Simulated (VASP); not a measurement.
MgO: G0W0 quasiparticle levels with HSE06

MgO:

```
Mg O
1.0
     2.92306    0.00000    0.00000
    -1.46153    2.53144    0.00000
     0.00000    0.00000    5.09210
Mg O
2 2
Direct
  0.00000 0.00000 0.00000
  0.00000 0.00000 0.50000
  0.33333 0.66667 0.25000
  0.66667 0.33333 0.75000
```

| Property | Result |
| --- | --- |
| Program | VASP 6.6.1 |
| Task | G0W0 quasiparticle levels |
| Functional | HSE06 |
| Potentials or basis | VASP PAW PBE potentials, release 64 (Mg_GW, O_GW) |
| Cutoff | 500 eV |
| k mesh | 6 × 6 × 4 |
| Occupations | gaussian, width 0.01 eV |
| Spin | no spin polarisation |
| Dipole correction | no |
| GW scheme | G0W0 |
| GW iterations | 1 |
| Cutoff of the response function | 140 |
| Frequency points | 96 |
| Empty bands | 141 |
| Grid for exact exchange (PRECFOCK) | Fast |
| Further INCAR settings | ALGO = EVGW0; EDIFF = 1e-08; NBANDS = 149 |
| Share of exact exchange | 0.25 |
| Screening parameter | 0.2 1/Å |

The quasiparticle gap is 7.76 eV, the least direct quasiparticle gap is 7.76 eV and the band gap of the starting levels on the mesh is 6.19 eV. The least direct gap of the starting levels on the mesh is 6.19 eV.

Wall time 43 min on 1 thread of AMD EPYC 9R45 96-Core Processor (Zen 5), with other jobs on the host, peak memory 1 GiB.

Caveat: the k points lie up to 0.41 Å⁻¹ apart; bands, screening cutoff and mesh are small and nothing is extrapolated, so the quasiparticle values aren't converged.
